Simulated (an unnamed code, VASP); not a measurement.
**NbN in VASP and in the unnamed code**

```
CELL_PARAMETERS angstrom
0.00000 2.19450 2.26033
2.19450 0.00000 2.26033
2.19450 2.19450 0.00000
ATOMIC_POSITIONS crystal
Nb 0.50000 0.50000 0.50000
N 0.00000 0.00000 0.00000
```

Change from the starting cell: zz strain of +3 %.

Alike in both runs: task single point; functional LDA; k mesh 13 × 13 × 13; occupations fermi-dirac, width 0.08 eV; no spin polarisation.

```csv
,VASP,unnamed code
version,VASP 6.6.1,unnamed code
potentials or method,"VASP PAW LDA potentials, release 64 (Nb_sv, N), cutoff 600 eV","all-electron LAPW, scalar-relativistic"
```

The unnamed code gave:

```
pressure (GPa)                                                : -15.8
traceless stress, the component that is largest in VASP (GPa) : -9.23
```

Task: What did VASP give for the same quantities?

Result: Pressure (GPa): -15.8; traceless stress, the component that is largest in VASP (GPa): -9.26.

LDA's correlation is that of Perdew and Zunger in VASP and of Perdew and Wang (1992) in the unnamed code. The unnamed code ran all-electron here, and VASP with PAW potentials.

Cost of the runs:

|  | VASP | unnamed code |
| --- | --- | --- |
| wall time | not given | 26 s |
| run on | 1 core | 1 thread |
| processor | Intel Xeon 8259CL | Intel Xeon 6975P-C (Granite Rapids) |
| launch command | `mpirun -np 1 vasp_std > vasp.out` | `dft run input.yaml --threads 1 --pin off --max-ram 3072MiB --backend cpu --events-out ev --progress --plain --runs-dir out` |

Each run was timed once on a shared host, so it is rough. A run may also have computed things that aren't shown. The unnamed code was a development build. These times show the scale of the cost.
